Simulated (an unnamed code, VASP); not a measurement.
BH2F3 in VASP and in the unnamed code

```
B F H
1.0
     7.98957    0.00000    0.00000
     0.00000    7.98957    0.00000
     0.00000    0.00000    7.98957
B F H
5 15 10
Direct
  0.15305 0.64083 0.51412
  0.54402 0.69900 0.24265
  0.49167 0.28298 0.78510
  0.96783 0.59512 0.99387
  0.01412 0.08336 0.85834
  0.20477 0.48424 0.53064
  0.00906 0.67183 0.43790
  0.24017 0.76502 0.58142
  0.59805 0.84762 0.19497
  0.65076 0.57582 0.27199
  0.38059 0.67180 0.25977
  0.51855 0.17882 0.91118
  0.45814 0.44243 0.81639
  0.50367 0.22957 0.62875
  0.97236 0.73816 0.07688
  0.82629 0.54082 0.92688
  0.10733 0.50789 0.97350
  0.97068 0.15121 0.00287
  0.15644 0.12830 0.78527
  0.91547 0.97164 0.78519
  0.91732 0.03773 0.40512
  0.86829 0.02688 0.32569
  0.91047 0.34117 0.59212
  0.82667 0.29786 0.59380
  0.33423 0.77315 0.93575
  0.37406 0.84780 0.89407
  0.57650 0.80085 0.60165
  0.64913 0.84549 0.56126
  0.32350 0.11648 0.31957
  0.27209 0.15321 0.24981
```

Alike in both runs: functional PBE; dispersion D3(BJ); k mesh 1 × 1 × 1; occupations fermi-dirac, width 0.05 eV; no spin polarisation.

The unnamed code relaxed the structure, and its values are those at the end. VASP's run is a single point on that final structure, the one shown.

|  | VASP | unnamed code |
| --- | --- | --- |
| version | VASP 6.6.1 | unnamed code |
| potentials or method | VASP PAW PBE potentials, release 64 (B, F, H) | scalar-relativistic, plane waves, PAW |
| plane-wave cutoff (eV) | 520 | 420 |
| valence electrons in the cell | 130 | 130 |

|  | VASP | unnamed code | unnamed code less VASP |
| --- | --- | --- | --- |
| rms of the force components (eV/Å) | 0.093 | 0.037 | -0.0553 |

Run times:

|  | VASP | unnamed code |
| --- | --- | --- |
| wall time | not given | 52 s |
| run on | 1 core | 1 thread |
| processor | Intel Xeon Platinum 8259CL (Skylake/Cascade Lake) | Intel Xeon Platinum 8259CL (Skylake/Cascade Lake) |
| launch command | `mpirun -np 1 vasp_gam > vasp.out` | `dft run input.yaml --threads 1 --pin off --max-ram 3072MiB --backend cpu --events-out ev --progress --plain --runs-dir out` |

Each run was timed once on a host shared with other jobs, which can slow it. The unnamed code's time covers its whole relaxation, of 12 steps. The unnamed code was a development build.
